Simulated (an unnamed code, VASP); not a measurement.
Two plane-wave programs on Sn

```
Sn
1.0
     0.00000    3.24560    3.24560
     3.24560    0.00000    3.24560
     3.24560    3.24560    0.00000
Sn
2
Direct
  0.50000 0.50000 0.50000
  0.75000 0.75000 0.75000
```

Alike in both runs: task electric field gradients; functional r2SCAN; k mesh 9 × 9 × 9; occupations methfessel-paxton of order 1, width 0.001 eV; no spin polarisation.

|  | VASP | unnamed code |
| --- | --- | --- |
| version | VASP 6.6.1 | unnamed code |
| potentials or method | VASP PAW PBE potentials, release 64 (Sn_d) | PAW with the unnamed code's default frozen-core files, scalar-relativistic |
| plane-wave cutoff (eV) | 440 | 500 |
| valence electrons in the cell | 28 | 28 |

|  | VASP | unnamed code | unnamed code less VASP |
| --- | --- | --- | --- |
| gap on the k mesh at the Fermi level (eV) | none | none | - |
| pressure (GPa) | 1.7 | 1.6 | -0.04 |

VASP's potentials were made for PBE, not for r2SCAN. A gap of «none» marks a metal or a gap that the smearing closes.

Run times:

|  | VASP | unnamed code |
| --- | --- | --- |
| wall time | not given | 4.7 s |
| run on | 1 core | 1 thread |
| processor | Intel Xeon 8259CL | Intel Xeon 6975P-C (Granite Rapids) |
| launch command | `mpirun -np 1 vasp_std > vasp.out` | `dft run input.yaml --threads 1 --pin off --max-ram 2048MiB --backend cpu --events-out ev --progress --plain --runs-dir out` |

Each time is that of a single run on a host shared with other jobs, which can slow it. A time includes anything else that the run computed. The unnamed code was a development build.
